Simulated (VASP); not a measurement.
# GaP in VASP: notebook

The runs below take GaP through single point, with PBE+D3(BJ).

Program: VASP 6.6.1. These are calculated values, not measurements. Logs are shortened: lines on timing, memory, paths and dates and some standing lists are left out, and cuts for length are marked.

**1. The cell of the first run**

The cell holds a slab with vacuum, 4 atoms: a = 3.881 Å, b = 3.881 Å, c = 18.291 Å, α = 90.00°, β = 90.00°, γ = 120.00°.

**2. Single point, PBE+D3(BJ)**

INCAR

```
SYSTEM = GaP
PREC     = Accurate       ! precision mode
ENCUT    = 400            ! plane-wave cutoff, eV
EDIFF    = 1E-6           ! SCF threshold, eV
ISMEAR   = 0              ! smearing method
SIGMA    = 0.05           ! smearing width, eV
LREAL    = .FALSE.        ! projectors in reciprocal space
LASPH    = .TRUE.         ! aspherical terms in the spheres
NELM     = 120            ! most SCF steps
ALGO     = Normal         ! electronic algorithm
ISIF     = 2              ! what is computed and relaxed
LWAVE    = .FALSE.        ! write WAVECAR
LCHARG   = .FALSE.        ! write CHGCAR
LDIPOL   = .TRUE.       
IDIPOL   = 3            
DIPOL    = 0.5 0.5 0.359
GGA      = PE             ! functional
IVDW     = 12             ! dispersion correction
NBANDS   = 26             ! bands
GGA_COMPAT= .FALSE.      
NELMDL   = -8
```

KPOINTS

```
regular mesh
0
G
  9 9 1
  0 0 0
```

POSCAR

```
GaP
1.0
    3.8810979877      0.0000000000      0.0000000000
   -1.9405489939      3.3611294519      0.0000000000
    0.0000000000      0.0000000000     18.2908083458
Ga P
2 2
Direct
    0.3333333333      0.6666666667      0.2676428554
    0.6666666667      0.3333333333      0.4729593237
    0.6666666667      0.3333333333      0.2460252119
    0.3333333333      0.6666666667      0.4513416803
```

Potentials or basis: VASP PAW PBE potentials, release 64 (Ga_d, P).

Command:

```
> cat potpaw_PBE.64/Ga_d/POTCAR potpaw_PBE.64/P/POTCAR > POTCAR
> mpirun -np 1 vasp_std > vasp.out
```

OUTCAR:

```text
SYSTEM = GaP
   PREC = Accurate
   ENCUT = 400
   EDIFF = 1E-6
   ISMEAR = 0
   LREAL = .FALSE.
   LASPH = .TRUE.
   NELM = 120
   ISIF = 2
   GGA = PE
   IVDW = 12
   NELMDL = -8
 IVDW          = 12

 ion  position               nearest neighbor table
   1  0.333  0.667  0.268-   3 2.28   3 2.28   3 2.28
   2  0.667  0.333  0.473-   4 2.28   4 2.28   4 2.28
   3  0.667  0.333  0.246-   1 2.28   1 2.28   1 2.28
   4  0.333  0.667  0.451-   2 2.28   2 2.28   2 2.28

  LATTYP: Found a hexagonal cell.
 ALAT       =     3.8810979877
 C/A-ratio  =     4.7127922057

  Lattice vectors:

 A1 = (   3.8810979877,   0.0000000000,   0.0000000000)
 A2 = (  -1.9405489939,   3.3611294519,   0.0000000000)
 A3 = (   0.0000000000,   0.0000000000,  18.2908083458)

Analysis of symmetry for initial positions (statically):
=====================================================================
 Subroutine PRICEL returns:
 Original cell was already a primitive cell.

 Routine SETGRP: Setting up the symmetry group for a
 hexagonal supercell.

 Subroutine GETGRP returns: Found  6 space group operations
 (whereof  6 operations were pure point group operations)
 out of a pool of 24 trial point group operations.

The static configuration has the point symmetry C_3v.

Analysis of symmetry for dynamics (positions and initial velocities):
=====================================================================
 Subroutine PRICEL returns:
 Original cell was already a primitive cell.

 Routine SETGRP: Setting up the symmetry group for a
 hexagonal supercell.

 Subroutine GETGRP returns: Found  6 space group operations
 (whereof  6 operations were pure point group operations)
 out of a pool of 24 trial point group operations.

The dynamic configuration has the point symmetry C_3v.

 Subroutine INISYM returns: Found  6 space group operations
 (whereof  6 operations are pure point group operations),
 and found     1 'primitive' translations

----------------------------------------------------------------------------------------

                                     Primitive cell

  volume of cell :     238.6013

  direct lattice vectors                    reciprocal lattice vectors
     3.881097988  0.000000000  0.000000000     0.257659045  0.148759519  0.000000000
    -1.940548994  3.361129452  0.000000000     0.000000000  0.297519038  0.000000000
     0.000000000  0.000000000 18.290808346     0.000000000  0.000000000  0.054672269

  length of vectors
     3.881097988  3.881097988 18.290808346     0.297519038  0.297519038  0.054672269

  position of ions in fractional coordinates (direct lattice)
     0.333333333  0.666666667  0.267642855
     0.666666667  0.333333333  0.472959324
     0.666666667  0.333333333  0.246025212
     0.333333333  0.666666667  0.451341680

  ion indices of the primitive-cell ions
   primitive index   ion index
                 1           1
                 2           2
                 3           3
                 4           4

----------------------------------------------------------------------------------------

 KPOINTS: regular mesh

Automatic generation of k-mesh.
 Grid dimensions read from file:
 generate k-points for:    9    9    1

 Generating k-lattice:

  Cartesian coordinates                     Fractional coordinates (reciprocal lattice)
     0.028628783  0.016528835  0.000000000     0.111111111  0.000000000  0.000000000
     0.000000000  0.033057671  0.000000000     0.000000000  0.111111111  0.000000000
     0.000000000  0.000000000  0.054672269     0.000000000  0.000000000  1.000000000

  Length of vectors
     0.033057671  0.033057671  0.054672269

  Shift w.r.t. Gamma in fractional coordinates (k-lattice)
     0.000000000  0.000000000  0.000000000

 Subroutine IBZKPT returns following result:
 ===========================================

 Found     12 irreducible k-points:

 Following reciprocal coordinates:
            Coordinates               Weight
  0.000000  0.000000  0.000000      1.000000
  0.111111 -0.000000  0.000000      6.000000
  0.222222  0.000000  0.000000      6.000000
  0.333333 -0.000000  0.000000      6.000000
  0.444444  0.000000  0.000000      6.000000
  0.111111  0.111111  0.000000      6.000000
  0.222222  0.111111  0.000000     12.000000
  0.333333  0.111111  0.000000     12.000000
  0.444444  0.111111  0.000000      6.000000
  0.222222  0.222222  0.000000      6.000000
  0.333333  0.222222  0.000000     12.000000
  0.333333  0.333333  0.000000      2.000000
   k-points           NKPTS =     12   k-points in BZ     NKDIM =     12   number of bands    NBANDS=     26
   number of dos      NEDOS =    301   number of ions     NIONS =      4
   total plane-waves  NPLWV =  94080
   dimension x,y,z NGX =    28 NGY =   28 NGZ =  120
   dimension x,y,z NGXF=    56 NGYF=   56 NGZF=  240
   ions per type =               2   2
   NGX,Y,Z   is equivalent  to a cutoff of  11.99, 11.99, 10.91 a.u.
   NGXF,Y,Z  is equivalent  to a cutoff of  23.99, 23.99, 21.81 a.u.
 SYSTEM =  GaP
   PREC   = accura    normal or accurate (medium, high low for compatibility)
   ISTART =      0    job   : 0-new  1-cont  2-samecut
   ICHARG =      2    charge: 1-file 2-atom 10-const
   ISPIN  =      1    spin polarized calculation?
   LNONCOLLINEAR =      F non collinear calculations
   LSORBIT =      F    spin-orbit coupling
   LASPH  =      T    aspherical Exc in radial PAW
   ENCUT  =  400.0 eV  29.40 Ry    5.42 a.u.   6.33  6.33 29.83*2*pi/ulx,y,z
   NELM   =    120;   NELMIN=  2; NELMDL= -8     # of ELM steps
   EDIFF  = 0.1E-05   stopping-criterion for ELM
   LREAL  =      F    real-space projection
   EDIFFG = 0.1E-04   stopping-criterion for IOM
   NSW    =      0    number of steps for IOM
   IBRION =     -1    ionic relax: 0-MD 1-quasi-New 2-CG
   NFREE  =      0    steps in history (QN), initial steepest desc. (CG)
   ISIF   =      2    stress and relaxation
   ISYM   =      2    0-nonsym 1-usesym 2-fastsym
   POTIM  = 0.5000    time-step for ionic-motion
   TEBEG  =    0.0;   TEEND  =   0.0 temperature during run
   PSTRESS=    0.0 pullay stress
   NELECT =      36.0000    total number of electrons
   NUPDOWN=      -1.0000    fix difference up-down
   EMIN   =  10.00;   EMAX   =-10.00  energy-range for DOS
   EFERMI =   0.00;   METHOD = LEGACY
   ISMEAR =     0;   SIGMA  =   0.05  broadening in eV -4-tet -1-fermi 0-gaus
   EFERMI_NEDOS =   21; number of points for ismear=-14 and -15
   IALGO  =     38    algorithm
   IMIX   =      4    mixing-type and parameters
     AMIX     =   0.40;   BMIX     =  1.00
     AMIX_MAG =   1.60;   BMIX_MAG =  1.00
  volume/ion in A,a.u.               =      59.65       402.54
  Fermi-wavevector in a.u.,A,eV,Ry     =   0.871535  1.646962 10.334618  0.759573
  Thomas-Fermi vector in A             =   1.990656
   LORBIT       =      0    0 simple, 1 ext, 2 COOP (PROOUT), +10 PAW based schemes
   GGA     = PE    functional components
   LHFCALC =     F    Hartree Fock is set to
   AEXX    =    0.0000 exact exchange contribution
   IVDW    =    12    specifies the selected vdW correction
   LEPSILON=     F    determine dielectric tensor
   LRPA    =     F    only Hartree local field effects (RPA)
 non-spin polarized calculation
 Gauss-broadening in eV      SIGMA  =   0.05
  energy-cutoff  :      400.00
  volume of cell :      238.60
 maximum number of plane-waves:      4367
 NGX is ok and might be reduce to    28
   NGX = 13   NGY = 13   NGZ = 59

 number of electron      35.9999988 magnetization

 dipolmoment           0.000000      0.000000     -0.140787 electrons x Angstroem

 Free energy of the ion-electron system (eV)
  ---------------------------------------------------
  ext. energy  EPLUGINS =         0.00000000
  ---------------------------------------------------
  free energy    TOTEN  =       -16.58094347 eV

  energy without entropy =      -16.58094347  energy(sigma->0) =      -16.58094347

 E-fermi :  -1.4365     XC(G=0):  -4.1999

 val. band max:       -1.7256715653   @ k =   0.3333   0.3333   0.0000
 cond. band min:      -0.8361669332   @ k =   0.0000   0.0000   0.0000
 fundamental gap:      0.8895046322
 Fermi energy:        -1.4365205049

 k-point     1 :       0.0000    0.0000    0.0000
  band No.  band energies     occupation
      1     -17.2027      2.00000
      2     -17.0690      2.00000
      3     -17.0690      2.00000
      4     -17.0084      2.00000
      5     -17.0084      2.00000
      6     -16.0757      2.00000
[... 18 lines left out ...]
     25       3.3318      0.00000
     26       3.3318      0.00000

 k-point     2 :       0.1111   -0.0000    0.0000
  band No.  band energies     occupation
      1     -17.1960      2.00000
      2     -17.0724      2.00000
      3     -17.0649      2.00000
      4     -17.0104      2.00000
      5     -17.0063      2.00000
      6     -16.0692      2.00000
[... 18 lines left out ...]
     25       3.2732      0.00000
     26       3.5478      0.00000

 k-point     3 :       0.2222    0.0000    0.0000
  band No.  band energies     occupation
      1     -17.1818      2.00000
      2     -17.0795      2.00000
      3     -17.0566      2.00000
      4     -17.0152      2.00000
      5     -16.9992      2.00000
      6     -16.0556      2.00000
[... 224 lines left out ...]
 k-point    11 :       0.3333    0.2222    0.0000
  band No.  band energies     occupation
      1     -17.1493      2.00000
      2     -17.0920      2.00000
      3     -17.0514      2.00000
      4     -17.0204      2.00000
      5     -16.9848      2.00000
      6     -16.0250      2.00000
[... 18 lines left out ...]
     25       4.9054      0.00000
     26       5.3753      0.00000

 k-point    12 :       0.3333    0.3333    0.0000
  band No.  band energies     occupation
      1     -17.1402      2.00000
      2     -17.0964      2.00000
      3     -17.0524      2.00000
      4     -17.0193      2.00000
      5     -16.9870      2.00000
      6     -16.0162      2.00000
[... 18 lines left out ...]
     25       5.4346      0.00000
     26       5.5809      0.00000

------------------------ aborting loop because EDIFF is reached ----------------------------------------

 vacuum level on the upper side and lower side of the slab       (xc-potential included)        -0.954         0.932

 Edisp (eV)   -0.74664

 E8    (eV) :    -0.3273

  FORCE on cell =-STRESS in cart. coord.  units (eV):
  Direction    XX          YY          ZZ          XY          YZ          ZX
  --------------------------------------------------------------------------------------
  -------------------------------------------------------------------------------------
  Total      -0.01923    -0.01923    -0.73548     0.00000     0.00000     0.00000
  in kB      -0.12914    -0.12914    -4.93864     0.00000     0.00000     0.00000
  external pressure =       -1.73 kB  Pullay stress =        0.00 kB

 VOLUME and BASIS-vectors are now :
 -----------------------------------------------------------------------------
  energy-cutoff  :      400.00
  volume of cell :      238.60
      direct lattice vectors                 reciprocal lattice vectors
     3.881097988  0.000000000  0.000000000     0.257659045  0.148759519  0.000000000
    -1.940548994  3.361129452  0.000000000     0.000000000  0.297519038  0.000000000
     0.000000000  0.000000000 18.290808346     0.000000000  0.000000000  0.054672269

 POSITION                                       TOTAL-FORCE (eV/Angst)
 -----------------------------------------------------------------------------------
     -0.00000      2.24075      4.89540         0.000000     -0.000000      0.226371
      1.94055      1.12038      8.65081        -0.000000      0.000000     -0.089214
      1.94055      1.12038      4.50000        -0.000000      0.000000     -0.046948
     -0.00000      2.24075      8.25540        -0.000000      0.000000     -0.090209
 -----------------------------------------------------------------------------------
    total drift:                               -0.000001     -0.000001     -0.000883

  FREE ENERGIE OF THE ION-ELECTRON SYSTEM (eV)
  ---------------------------------------------------
  free  energy   TOTEN  =       -17.3275794076 eV

  energy  without entropy=      -17.3275794076  energy(sigma->0) =      -17.32757941

 vacuum level on the upper side and lower side of the slab         2.273         4.225
```

Wall time 1.8 min (1 thread of Intel Xeon 6975P-C (Granite Rapids), shared host); peak memory 0.3 GiB.

What came out:

```yaml
Free_energy: -17.3276 eV
Largest_force: 0.226 eV/Å
Band_gap_on_the_k_mesh: 0.89 eV, indirect (least direct gap 1.13 eV)
Dispersion_energy_per_atom: -0.187 eV
```

Forces in eV/Å, atoms in the order of the input:
```
Ga   0.000  0.000  0.226
Ga   0.000  0.000 -0.089
P    0.000  0.000 -0.047
P    0.000  0.000 -0.090
```

Levels at points of the mesh, in eV from the valence-band top:
```
           k point  band 15  band 16  band 17  band 18  band 19  band 20  band 21  band 22
(0.00, 0.00, 0.00)    -1.39    -1.39    -0.24    -0.24     0.89     1.89     2.96     3.92
```

**3. Single point, PBE+D3(BJ)**

INCAR

```
PREC     = Accurate       # precision mode
ENCUT    = 400            # plane-wave cutoff, eV
EDIFF    = 1E-6           # SCF threshold, eV
ISMEAR   = 0              # smearing method
SIGMA    = 0.05           # smearing width, eV
LREAL    = F              # projectors in reciprocal space
LASPH    = T              # aspherical terms in the spheres
NELM     = 120            # most SCF steps
ALGO     = Normal         # electronic algorithm
ISIF     = 2              # what is computed and relaxed
LWAVE    = F              # write WAVECAR
LCHARG   = T              # write CHGCAR
LDIPOL   = T            
IDIPOL   = 3            
DIPOL    = 0.5 0.5 0.392
GGA      = PE             # functional
IVDW     = 12             # dispersion correction
LELF     = T              # ELF
LVHAR    = T            
LVACPOTAV= T            
NBANDS   = 26             # bands
GGA_COMPAT= F            
NELMDL   = -8
```

KPOINTS

```
regular mesh
0
Gamma
  9 9 1
```

POSCAR

```
GaP
1.0
    3.8810979877      0.0000000000      0.0000000000
   -1.9405489939      3.3611294519      0.0000000000
    0.0000000000      0.0000000000     18.2908083458
Ga P
2 2
Direct
    0.3333333333      0.6666666667      0.2676428554
    0.6666666667      0.3333333333      0.5385660469
    0.6666666667      0.3333333333      0.2460252119
    0.3333333333      0.6666666667      0.5169484035
```

Potentials or basis: VASP PAW PBE potentials, release 64 (Ga_d, P).

Command:

```
> cat potpaw_PBE.64/Ga_d/POTCAR potpaw_PBE.64/P/POTCAR > POTCAR
> mpirun -np 1 vasp_std > vasp.out
```

Wall time 2 min (1 thread of Intel Xeon 6975P-C (Granite Rapids), shared host); peak memory 0.3 GiB.

It converged, with:

```yaml
Free_energy: -17.1557 eV
Largest_force: 0.072 eV/Å
Band_gap_on_the_k_mesh: 0.92 eV, indirect (least direct gap 1.33 eV)
Dispersion_energy_per_atom: -0.155 eV
```

Forces on the atoms (eV/Å):
```
Ga   0.000  0.000  0.072
Ga   0.000  0.000 -0.039
P    0.000  0.000  0.023
P    0.000  0.000 -0.055
```

Levels at points of the mesh, in eV from the valence-band top:
| k point | band 15 | band 16 | band 17 | band 18 | band 19 | band 20 | band 21 | band 22 |
| --- | --- | --- | --- | --- | --- | --- | --- | --- |
| (0.00, 0.00, 0.00) | -1.28 | -1.28 | -0.41 | -0.41 | 0.92 | 1.78 | 2.93 | 4.04 |

(Part 1 of 2 ends here.)
